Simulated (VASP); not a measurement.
# GaN (Cm) in VASP: notebook, part 2 of 2

VASP 6.6.1. The steps go on from the part before.

## 4. Single point, PBE

INCAR

```
SYSTEM = GaN
  PREC = Accurate
  ENCUT = 520
  EDIFF = 1E-6
  ISMEAR = 0
  SIGMA = 0.05
  LREAL = .FALSE.
  LASPH = .TRUE.
  NELM = 100
  ALGO = Normal
  ISIF = 2
  LWAVE = .FALSE.
  LCHARG = .FALSE.
  GGA = PE
  NBANDS = 36
```

KPOINTS

```
Automatic mesh
0
G
  10 10 4
  0 0 0
```

POSCAR

```
GaN
1.0
    2.2742384928     -2.2742384928      0.0000000000
    2.2742384928      0.0000000000     -2.2742384928
    8.3387228576      2.6533540494      2.6533540494
Ga N
3 3
Direct
    0.3402763900     -0.6597236100      0.7917000000
   -0.0486236100     -0.0486236100      0.4583666667
    0.5624763900      0.5624763900      0.1250333333
   -0.0624986100     -0.0624986100      0.8750333333
    0.5486013900     -0.4513986100      0.5417000000
    0.1597013900      0.1597013900      0.2083666667
```

Potentials or basis: VASP PAW PBE potentials, release 64 (Ga_d, N).

The run is started by

```console
$ cat potpaw_PBE.64/Ga_d/POTCAR potpaw_PBE.64/N/POTCAR > POTCAR
$ mpirun -np 1 vasp_std > vasp.out
```

OUTCAR:

```text
SYSTEM = GaN
   PREC = Accurate
   ENCUT = 520
   EDIFF = 1E-6
   ISMEAR = 0
   LREAL = .FALSE.
   LASPH = .TRUE.
   NELM = 100
   ISIF = 2
   GGA = PE

 ion  position               nearest neighbor table
   1  0.340  0.340  0.792-   4 1.97   4 1.97   5 1.97   4 1.97
   2  0.951  0.951  0.458-   5 1.97   5 1.97   6 1.97   5 1.97
   3  0.562  0.562  0.125-   6 1.97   6 1.97   6 1.97   4 2.18
   4  0.938  0.938  0.875-   1 1.97   1 1.97   1 1.97   3 2.18
   5  0.549  0.549  0.542-   2 1.97   2 1.97   1 1.97   2 1.97
   6  0.160  0.160  0.208-   3 1.97   2 1.97   3 1.97   3 1.97

  LATTYP: Found a base centered monoclinic cell.
 ALAT       =     5.5707238608
 B/A-ratio  =     0.5773502692
 C/A-ratio  =     1.4240045259
 COS(beta)  =    -0.1170642347

  Lattice vectors:

 A1 = (   2.2742384928,  -2.2742384928,   0.0000000000)
 A2 = (   2.2742384928,   0.0000000000,  -2.2742384928)
 A3 = (   3.7902458720,   4.9275925422,   4.9275925422)

Analysis of symmetry for initial positions (statically):
=====================================================================
 Subroutine PRICEL returns:
 Original cell was already a primitive cell.

 Routine SETGRP: Setting up the symmetry group for a
 base centered monoclinic supercell.

 Subroutine GETGRP returns: Found  2 space group operations
 (whereof  2 operations were pure point group operations)
 out of a pool of  4 trial point group operations.

The static configuration has the point symmetry C_1h.

Analysis of symmetry for dynamics (positions and initial velocities):
=====================================================================
 Subroutine PRICEL returns:
 Original cell was already a primitive cell.

 Routine SETGRP: Setting up the symmetry group for a
 base centered monoclinic supercell.

 Subroutine GETGRP returns: Found  2 space group operations
 (whereof  2 operations were pure point group operations)
 out of a pool of  4 trial point group operations.

The dynamic configuration has the point symmetry C_1h.

 Subroutine INISYM returns: Found  2 space group operations
 (whereof  2 operations are pure point group operations),
 and found     1 'primitive' translations

----------------------------------------------------------------------------------------

                                     Primitive cell

  volume of cell :      70.5764

  direct lattice vectors                    reciprocal lattice vectors
     2.274238493 -2.274238493  0.000000000     0.085501147 -0.354206475  0.085501147
     2.274238493  0.000000000 -2.274238493     0.085501147  0.085501147 -0.354206475
     8.338722858  2.653354049  2.653354049     0.073284604  0.073284604  0.073284604

  length of vectors
     3.216258921  3.216258921  9.144116924     0.374276795  0.374276795  0.126932657

  position of ions in fractional coordinates (direct lattice)
     0.340276390  0.340276390  0.791700000
     0.951376390  0.951376390  0.458366667
     0.562476390  0.562476390  0.125033333
     0.937501390  0.937501390  0.875033333
     0.548601390  0.548601390  0.541700000
[... 34 lines left out ...]

 Found    117 irreducible k-points:

 Following reciprocal coordinates:
            Coordinates               Weight
  0.000000  0.000000  0.000000      1.000000
  0.100000  0.000000  0.000000      4.000000
  0.200000  0.000000  0.000000      4.000000
  0.300000  0.000000  0.000000      4.000000
  0.400000  0.000000  0.000000      4.000000
  0.500000  0.000000  0.000000      2.000000
[... 16 lines left out ...]
  0.300000  0.300000 -0.000000      2.000000
  0.400000  0.300000 -0.000000      4.000000
 [... further k-points ...]
   k-points           NKPTS =    117   k-points in BZ     NKDIM =    117   number of bands    NBANDS=     36
   number of dos      NEDOS =    301   number of ions     NIONS =      6
   total plane-waves  NPLWV =  40320
   dimension x,y,z NGX =    24 NGY =   24 NGZ =   70
   dimension x,y,z NGXF=    48 NGYF=   48 NGZF=  140
   ions per type =               3   3
   NGX,Y,Z   is equivalent  to a cutoff of  12.41, 12.41, 12.73 a.u.
   NGXF,Y,Z  is equivalent  to a cutoff of  24.81, 24.81, 25.45 a.u.
 SYSTEM =  GaN
   PREC   = accura    normal or accurate (medium, high low for compatibility)
   ISTART =      0    job   : 0-new  1-cont  2-samecut
   ICHARG =      2    charge: 1-file 2-atom 10-const
   ISPIN  =      1    spin polarized calculation?
   LNONCOLLINEAR =      F non collinear calculations
   LSORBIT =      F    spin-orbit coupling
   LASPH  =      T    aspherical Exc in radial PAW
   ENCUT  =  520.0 eV  38.22 Ry    6.18 a.u.   5.98  5.98 17.00*2*pi/ulx,y,z
   NELM   =    100;   NELMIN=  2; NELMDL= -5     # of ELM steps
   EDIFF  = 0.1E-05   stopping-criterion for ELM
   LREAL  =      F    real-space projection
   EDIFFG = 0.1E-04   stopping-criterion for IOM
   NSW    =      0    number of steps for IOM
   IBRION =     -1    ionic relax: 0-MD 1-quasi-New 2-CG
   NFREE  =      0    steps in history (QN), initial steepest desc. (CG)
   ISIF   =      2    stress and relaxation
   ISYM   =      2    0-nonsym 1-usesym 2-fastsym
   POTIM  = 0.5000    time-step for ionic-motion
   TEBEG  =    0.0;   TEEND  =   0.0 temperature during run
   PSTRESS=    0.0 pullay stress
   NELECT =      54.0000    total number of electrons
   NUPDOWN=      -1.0000    fix difference up-down
   EMIN   =  10.00;   EMAX   =-10.00  energy-range for DOS
   EFERMI =   0.00;   METHOD = LEGACY
   ISMEAR =     0;   SIGMA  =   0.05  broadening in eV -4-tet -1-fermi 0-gaus
   EFERMI_NEDOS =   21; number of points for ismear=-14 and -15
   IALGO  =     38    algorithm
   IMIX   =      4    mixing-type and parameters
     AMIX     =   0.40;   BMIX     =  1.00
     AMIX_MAG =   1.60;   BMIX_MAG =  1.00
  volume/ion in A,a.u.               =      11.76        79.38
  Fermi-wavevector in a.u.,A,eV,Ry     =   1.497337  2.829557 30.504523  2.242019
  Thomas-Fermi vector in A             =   2.609238
   LORBIT       =      0    0 simple, 1 ext, 2 COOP (PROOUT), +10 PAW based schemes
   GGA     = PE    functional components
   LHFCALC =     F    Hartree Fock is set to
   AEXX    =    0.0000 exact exchange contribution
   IVDW    =     0    specifies the selected vdW correction
   LEPSILON=     F    determine dielectric tensor
   LRPA    =     F    only Hartree local field effects (RPA)
 non-spin polarized calculation
 Gauss-broadening in eV      SIGMA  =   0.05
  energy-cutoff  :      520.00
  volume of cell :       70.58
 maximum number of plane-waves:      1922
   NGX = 11   NGY = 11   NGZ = 33

 number of electron      53.9999996 magnetization

 Free energy of the ion-electron system (eV)
  ---------------------------------------------------
  ext. energy  EPLUGINS =         0.00000000
  ---------------------------------------------------
  free energy    TOTEN  =       -35.85367556 eV

  energy without entropy =      -35.85367556  energy(sigma->0) =      -35.85367556

 E-fermi :   5.4309     XC(G=0): -11.5597

 val. band max:        5.2148559746   @ k =   0.0000   0.0000   0.0000
 cond. band min:       6.3273861998   @ k =   0.0000   0.0000   0.0000
 fundamental gap:      1.1125302253
 Fermi energy:         5.4308803584

 k-point     1 :       0.0000    0.0000    0.0000
  band No.  band energies     occupation
      1     -10.7136      2.00000
      2     -10.0786      2.00000
      3      -9.7699      2.00000
      4      -8.7004      2.00000
      5      -8.6421      2.00000
      6      -8.5647      2.00000
[... 925 lines left out ...]
     35      15.1181      0.00000
     36      15.5726      0.00000

 [... further k-points ...]

------------------------ aborting loop because EDIFF is reached ----------------------------------------

  FORCE on cell =-STRESS in cart. coord.  units (eV):
  Direction    XX          YY          ZZ          XY          YZ          ZX
  --------------------------------------------------------------------------------------
  -------------------------------------------------------------------------------------
  Total        0.3701637     -1.1826044     -1.1826044      1.3934441     -2.0473075      1.3934453
  in kB        8.4032091    -26.8466944    -26.8466944     31.6330345    -46.4766046     31.6330614
  external PRESSURE =     -15.0967266 kB  Pullay stress =       0.0000000 kB

 VOLUME and BASIS-vectors are now :
 -----------------------------------------------------------------------------
  energy-cutoff  :      520.00
  volume of cell :       70.58
      direct lattice vectors                 reciprocal lattice vectors
     2.274238493 -2.274238493  0.000000000     0.085501147 -0.354206475  0.085501147
     2.274238493  0.000000000 -2.274238493     0.085501147  0.085501147 -0.354206475
     8.338722858  2.653354049  2.653354049     0.073284604  0.073284604  0.073284604

 POSITION                                       TOTAL-FORCE (eV/Angst)
 -----------------------------------------------------------------------------------
      8.14951      1.32679      1.32679         0.153750     -0.105167     -0.105167
      8.14951     -0.94745     -0.94745         0.159740      0.124943      0.124943
      3.60103     -0.94745     -0.94745         0.533523     -0.660241     -0.660241
     11.56086      0.18967      0.18967        -0.616000      0.805781      0.805781
      7.01239      0.18967      0.18967        -0.197263     -0.099149     -0.099149
      2.46391      0.18967      0.18967        -0.033750     -0.066168     -0.066168
 -----------------------------------------------------------------------------------
    total drift:                                0.000058     -0.000273     -0.000273

  FREE ENERGIE OF THE ION-ELECTRON SYSTEM (eV)
  ---------------------------------------------------
  free  energy   TOTEN  =       -35.8536755609 eV

  energy  without entropy=      -35.8536755609  energy(sigma->0) =      -35.85367556
```

Wall time 7.1 min (1 thread of Intel Xeon 8259CL, shared host); peak memory 0.35 GiB.

What came out:

```yaml
Free_energy: -35.8537 eV
Pressure: -1.5 GPa
Largest_force: 1.295 eV/Å
Band_gap_on_the_k_mesh: 1.11 eV
```

Forces in eV/Å, atoms in the order of the input:
```
Ga   0.154 -0.105 -0.105
Ga   0.160  0.125  0.125
Ga   0.534 -0.660 -0.660
N   -0.616  0.806  0.806
N   -0.197 -0.099 -0.099
N   -0.034 -0.066 -0.066
```

Stress tensor (GPa, compression positive):
```
 0.84  3.16  3.16
 3.16 -2.68 -4.65
 3.16 -4.65 -2.68
```

Caveat: forces of over 1 eV/Å act on the atoms, so gaps and moduli don't describe the material at rest.

## 5. Single point, PBE

INCAR

```
  ALGO = Normal
  EDIFF = 1E-6
  ENCUT = 520
  GGA = PE
  ISIF = 2
  ISMEAR = 0
  LASPH = T
  LCHARG = F
  LREAL = F
  LWAVE = F
  NBANDS = 36
  NELM = 60
  PREC = Accurate
  SIGMA = 0.05
```

KPOINTS

```
k-points
0
Gamma
  10 10 4
```

POSCAR

```
GaN
1.0
    2.2742384928     -2.2742384928      0.0000000000
    2.2742384928      0.0000000000     -2.2742384928
    4.9273651184      4.3590329190      4.3590329190
Ga N
3 3
Direct
    0.9340513900     -0.0659486100      0.7917000000
    0.2951513900      0.2951513900      0.4583666667
    0.6562513900      0.6562513900      0.1250333333
    0.5937763900      0.5937763900      0.8750333333
    0.9548763900     -0.0451236100      0.5417000000
    0.3159763900      0.3159763900      0.2083666667
```

The run is started by

```console
$ cat potpaw_PBE.64/Ga_d/POTCAR potpaw_PBE.64/N/POTCAR > POTCAR
$ mpirun -np 1 vasp_std > vasp.out
```

Wall time 5.5 min (1 thread of Intel Xeon 8259CL, shared host); peak memory 0.34 GiB.

It converged, with:

```yaml
Free_energy: -36.2536 eV
Pressure: -0.2 GPa
Largest_force: 0.786 eV/Å
Band_gap_on_the_k_mesh: 1.25 eV
```

Forces in eV/Å, atoms in the order of the input:
```
Ga   0.050 -0.087 -0.087
Ga   0.000  0.068  0.068
Ga  -0.636  0.140  0.140
N    0.747 -0.172 -0.172
N   -0.004 -0.053 -0.053
N   -0.158  0.104  0.104
```

Stress tensor (GPa, compression positive):
```
-4.82 -1.32 -1.32
-1.32  2.04  3.38
-1.32  3.38  2.04
```

Levels at points of the mesh, in eV from the valence-band top:
| k point | band 24 | band 25 | band 26 | band 27 | band 28 | band 29 | band 30 | band 31 |
| --- | --- | --- | --- | --- | --- | --- | --- | --- |
| (0.00, 0.00, 0.00) | -0.82 | -0.36 | -0.26 | 0.00 | 1.25 | 4.02 | 4.05 | 7.92 |
| (0.50, 0.00, 0.00) | -2.35 | -2.29 | -1.59 | -1.54 | 2.99 | 5.07 | 5.47 | 6.04 |
| (0.50, 0.50, 0.00) | -2.67 | -2.11 | -1.66 | -1.58 | 3.23 | 5.02 | 5.29 | 6.49 |
| (0.00, 0.00, 0.50) | -0.57 | -0.49 | -0.43 | -0.41 | 2.83 | 2.97 | 4.23 | 8.08 |
| (0.50, 0.00, 0.50) | -2.49 | -2.35 | -1.33 | -0.80 | 4.00 | 4.21 | 4.42 | 6.54 |
| (0.50, 0.50, 0.50) | -2.48 | -2.40 | -1.36 | -1.15 | 3.70 | 4.22 | 4.44 | 6.90 |

## 6. Summary

```csv
cell,gap on the mesh (eV),pressure (GPa),largest force (eV/Å)
"a = 3.216, b = 3.216, c = 8.918 Å, angles 66.1, 66.1, 60.0°, 6 atoms",0.96,-2.3,0.97
"a = 3.216, b = 3.216, c = 9.389 Å, angles 61.9, 61.9, 60.0°, 6 atoms",1.35,-0.4,0.75
"a = 3.216, b = 3.216, c = 9.144 Å, angles 63.9, 63.9, 60.0°, 6 atoms",1.11,-1.5,1.30
"a = 3.216, b = 3.216, c = 7.892 Å, angles 87.1, 87.1, 60.0°, 6 atoms",1.25,-0.2,0.79
```

Alike in all rows: task single point; level PBE; potentials or basis VASP PAW PBE potentials, release 64 (Ga_d, N); no spin polarisation; k mesh 10 × 10 × 4; cutoff (eV) 520; smearing gaussian 0.05 eV.

Caveats: forces of over 1 eV/Å act on the atoms, so gaps and moduli don't describe the material at rest (at least some runs).

Total energies depend on the potentials used, so only differences within one code and one set of settings carry meaning.
